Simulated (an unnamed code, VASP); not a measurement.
**CaZr2N3: VASP beside the unnamed code**

File INCAR:

```
SYSTEM = CaZr2N3
PREC     = Accurate       ! precision mode
ENCUT    = 520            ! plane-wave cutoff, eV
EDIFF    = 1E-7           ! SCF threshold, eV
ISMEAR   = 0              ! smearing method
SIGMA    = 0.1            ! smearing width, eV
LREAL    = .False.        ! projectors in reciprocal space
LASPH    = .True.         ! aspherical terms in the spheres
NELM     = 60             ! most SCF steps
ALGO     = Normal         ! electronic algorithm
ISIF     = 2              ! what is computed and relaxed
LWAVE    = .False.        ! write WAVECAR
LCHARG   = .False.        ! write CHGCAR
GGA      = PE             ! functional
NBANDS   = 34             ! bands
```

Contents of KPOINTS:

```
regular mesh
0
Gamma
  6 6 6
  0 0 0
```

POSCAR

```
CaZr2N3
1.0
    2.4555280600      1.4176997900      3.9901844200
   -2.4555280600      1.4176997900      3.9901844200
    0.0000000000     -2.8353995700      3.9901844200
Ca Zr N
1 2 3
Direct
    0.0000000000      0.0000000000      0.0000000000
    0.6170832500      0.6170832500      0.6170832500
    0.3829167500      0.3829167500      0.3829167500
    0.5000000000      0.0000000000      0.0000000000
    0.0000000000      0.5000000000      0.0000000000
    0.0000000000      0.0000000000      0.5000000000
```

Input for the unnamed code:

```yaml
crystal:
  lattice:
    - [2.45552806, 1.41769979, 3.99018442]
    - [-2.45552806, 1.41769979, 3.99018442]
    - [0.0, -2.83539957, 3.99018442]
  atoms:
    - { symbol: Ca, position: [0.0, 0.0, 0.0] }
    - { symbol: Zr, position: [0.61708325, 0.61708325, 0.61708325] }
    - { symbol: Zr, position: [0.38291675, 0.38291675, 0.38291675] }
    - { symbol: "N", position: [0.5, 0.0, 0.0] }
    - { symbol: "N", position: [0.0, 0.5, 0.0] }
    - { symbol: "N", position: [0.0, 0.0, 0.5] }
basis:
  ecutwfc: 420
kpoints:
  mp_grid: { grid: [6, 6, 6] }
hamiltonian:
  xc: pbe
scf:
  occupations: { method: gaussian, width: 0.1 }
  lower_state_search: "off"
output:
  forces: true
  stress: true
  eigenvalues: true
```

Change from the starting cell: species swapped into the Ce2AlFe3 type (R-3m, No. 166).

Alike in both runs: task single point; functional PBE; k mesh 6 × 6 × 6; occupations gaussian, width 0.1 eV; no spin polarisation.

|  | VASP | unnamed code |
| --- | --- | --- |
| version | VASP 6.6.1 | unnamed code |
| potentials or method | VASP PAW PBE potentials, release 64 (Ca_sv, Zr_sv, N) | scalar-relativistic, plane waves, PAW |
| plane-wave cutoff (eV) | 520 | 420 |
| valence electrons in the cell | 49 | 49 |

VASP gave:

| Property | Result |
| --- | --- |
| gap on the k mesh at the Fermi level (eV) | none |
| pressure (GPa) | -4.1 |
| traceless stress, the component that is largest in VASP (GPa) | -20.88 |
| rms of the force components (eV/Å) | 0.249 |

Task: What did the unnamed code give for the same quantities?

Result: gap on the k mesh at the Fermi level (eV): none; pressure (GPa): -4.4; traceless stress, the component that is largest in VASP (GPa): -21.01; rms of the force components (eV/Å): 0.249.

Atom by atom the forces differ by 0.001 eV/Å (rms over components). A gap of «none» marks a metal or a gap that the smearing closes.

Cost of the runs:

- unnamed code: 4.8 s of wall time on 1 thread of an AMD EPYC 7R43 (Zen 3), started by `dft run input.yaml --threads 1 --pin off --max-ram 2560MiB --backend cpu --events-out ev --progress --plain --runs-dir out`.

Each run was timed once on a host shared with other jobs, which can slow it. A time includes anything else that the run computed. The unnamed code was a development build. These times show the scale of the cost.
